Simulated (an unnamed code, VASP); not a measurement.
This is a calculation of Ru for the unnamed code.

Contents of input.yaml:

```yaml
crystal:
  lattice:
    - [2.7058, 0.0, 0.0]
    - [-1.3529, 2.3432915376, 0.0]
    - [0.0, 0.0, 4.2819]
  atoms:
    - { symbol: Ru, position: [0.6666666667, 0.3333333333, 0.75] }
    - { symbol: Ru, position: [0.3333333333, 0.6666666667, 0.25] }
hamiltonian:
  xc: r2scan
  pseudopotentials: { kind: paw }
  dispersion: rvv10
kpoints:
  mp_grid: { grid: [11, 11, 6] }
scf:
  occupations: { method: fermi_dirac, width: 0.05 }
output:
  forces: true
  stress: true
relax:
  f_tol: 0.01
  max_steps: 40
  cell: { stress_tol: 0.05 }
```

Potentials or basis: unnamed-code PAW.

Run with:

```sh
$ dft run input.yaml --threads 2 --pin off --max-ram 5120MiB --backend cpu --events-out ev --progress --plain --runs-dir out
```

Task: Set up the same calculation for VASP 6.6.1. Potentials there: VASP PAW PBE potentials, release 64 (Ru_pv).

Result: As run (the cutoff follows the program's own potentials):

Contents of POSCAR:

```
Ru
1.0
    2.7058000000      0.0000000000      0.0000000000
   -1.3529000000      2.3432915376      0.0000000000
    0.0000000000      0.0000000000      4.2819000000
Ru
2
Direct
    0.6666666667      0.3333333333      0.7500000000
    0.3333333333      0.6666666667      0.2500000000
```

The input INCAR.step1:

```
SYSTEM = Ru
  PREC = Accurate
  ENCUT = 600
  ISMEAR = -1
  SIGMA = 0.05
  LREAL = .FALSE.
  LASPH = .TRUE.
  NELM = 100
  GGA = PE
  ALGO = Normal
  EDIFF = 1E-4
  LWAVE = .TRUE.
  LCHARG = .FALSE.
```

INCAR.step2

```
SYSTEM = Ru
  PREC = Accurate
  ENCUT = 600
  EDIFF = 1E-6
  ISMEAR = -1
  SIGMA = 0.05
  LREAL = .FALSE.
  LASPH = .TRUE.
  NELM = 100
  ALGO = Normal
  ISIF = 3
  LWAVE = .FALSE.
  LCHARG = .FALSE.
  METAGGA = R2SCAN
  LMIXTAU = .TRUE.
  LUSE_VDW = .TRUE.
  IVDW_NL = 2
  BPARAM = 11.95
  CPARAM = 0.0093
  IBRION = 2
  NSW = 60
  EDIFFG = -0.01
  ISTART = 1
```

Contents of KPOINTS:

```
regular mesh
0
G
  11 11 6
  0 0 0
```

Potentials or basis: VASP PAW PBE potentials, release 64 (Ru_pv).

Command:

```console
$ cat potpaw_PBE.64/Ru_pv/POTCAR > POTCAR
$ cp INCAR.step1 INCAR
$ mpirun -np 1 vasp_std > vasp.out
$ cp INCAR.step2 INCAR
$ mpirun -np 1 vasp_std > vasp.out
```

Both were run:

|  | VASP | unnamed code | unnamed code less VASP |
| --- | --- | --- | --- |
| relaxed volume (Å³/atom) | 13.47 | 13.39 | -0.079 |
| relaxed length of the cell vector where the two differ most in proportion (Å) | 4.267 | 4.258 | -0.0085 |

VASP's potentials were made for PBE, not for r2SCAN. VASP's potentials hold 28 valence electrons a cell and the unnamed code's 32, so a difference there can come from the potentials and not from the codes.

Noted on the unnamed code's run: the plane-wave basis is chosen anew once the cell has moved, so the energies of steps on either side of that aren't comparable.

How long it took:

|  | unnamed code | VASP |
| --- | --- | --- |
| wall time | 14 s | not given |
| run on | 2 threads | 1 core |
| processor | Arm Neoverse V2 | Intel Xeon 6975P-C (Granite Rapids) |
| launch command | `dft run input.yaml --threads 2 --pin off --max-ram 5120MiB --backend cpu --events-out ev --progress --plain --runs-dir out` | `mpirun -np 1 vasp_std > vasp.out` |

Each time is that of a single run on a shared host, so it is rough. The unnamed code's time covers its whole relaxation, of 5 steps. The unnamed code was a development build.
